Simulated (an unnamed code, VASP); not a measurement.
# Cu2O in VASP and in the unnamed code

File INCAR:

```
SYSTEM = Cu2O
PREC = Accurate ; ENCUT = 600
EDIFF = 1E-6 ; ISMEAR = 0
SIGMA = 0.05 ; LREAL = .FALSE.
LASPH = .TRUE. ; NELM = 200
ALGO = Normal ; ISIF = 2
LWAVE = .FALSE. ; LCHARG = .FALSE.
LMAXMIX = 4 ; LDAU = .TRUE.
LDAUTYPE = 2 ; LDAUL = 2 -1
LDAUU = 4 0 ; LDAUJ = 0 0
LDAUPRINT = 1 ; GGA = PE
NBANDS = 37 ; GGA_COMPAT = .FALSE.
```

File KPOINTS:

```
Automatic mesh
0
G
  8 8 8
  0 0 0
```

Contents of POSCAR:

```
Cu2O
1.0
    4.3196231415      0.0000000000      0.0000000000
    0.0000000000      4.3196231415      0.0000000000
    0.0000000000      0.0000000000      4.5895995878
Cu O
4 2
Direct
    0.2500000000      0.2500000000      0.2500000000
    0.2500000000      0.7500000000      0.7500000000
    0.7500000000      0.7500000000      0.2500000000
    0.7500000000      0.2500000000      0.7500000000
    0.0000000000      0.0000000000      0.0000000000
    0.5000000000      0.5000000000      0.5000000000
```

Input for the unnamed code:

```yaml
crystal:
  lattice:
    - [4.3196231415, 0.0, 0.0]
    - [0.0, 4.3196231415, 0.0]
    - [0.0, 0.0, 4.5895995878]
  atoms:
    - { symbol: Cu, position: [0.25, 0.25, 0.25] }
    - { symbol: Cu, position: [0.25, 0.75, 0.75] }
    - { symbol: Cu, position: [0.75, 0.75, 0.25] }
    - { symbol: Cu, position: [0.75, 0.25, 0.75] }
    - { symbol: O, position: [0.0, 0.0, 0.0] }
    - { symbol: O, position: [0.5, 0.5, 0.5] }
basis:
  ecutwfc: 520.0
kpoints:
  mp_grid: { grid: [8, 8, 8] }
hamiltonian:
  xc: pbe
  pseudopotentials: { kind: paw, paw: { folder: soft_1 } }
  hubbard: { sites: [{ species: Cu, l: d, u_eff: 4.0 }] }
scf:
  occupations: { method: gaussian, width: 0.05 }
output:
  forces: true
  stress: true
  eigenvalues: true
  write_density: true
  write_potential: true
  elf: true
  volumetric_format: npy
```

Alike in both runs: task single point; functional PBE; k mesh 8 × 8 × 8; occupations gaussian, width 0.05 eV; no spin polarisation; Hubbard terms Cu d U = 4.0 eV.

|  | VASP | unnamed code |
| --- | --- | --- |
| version | VASP 6.6.1 | unnamed code |
| potentials or method | VASP PAW PBE potentials, release 64 (Cu, O) | scalar-relativistic, plane waves, PAW |
| plane-wave cutoff (eV) | 600 | 520 |
| valence electrons in the cell | 56 | 88 |

```tsv
	VASP	unnamed code	unnamed code less VASP
gap on the k mesh at the Fermi level (eV)	0.45	0.51	+0.060
least direct gap on the mesh (eV)	0.45	0.51	+0.060
pressure (GPa)	-6.9	-4.7	+2.16
traceless stress, the component that is largest in VASP (GPa)	-0.92	-0.73	+0.182
```

The programs project onto different local orbitals, so the same U acts differently, and such runs can settle in different states. VASP's potentials hold 56 valence electrons a cell and the unnamed code's 88, so a difference there can come from the potentials and not from the codes.

Cost of the runs:

- unnamed code: 42 s of wall time on 2 threads of an Arm Neoverse N1, started by `dft run input.yaml --threads 2 --pin off --max-ram 4096MiB --backend cpu --events-out ev --progress --plain --runs-dir out`.

Each run was timed once on a host shared with other jobs, which can slow it. A run may also have computed things that aren't shown. The unnamed code was a development build.
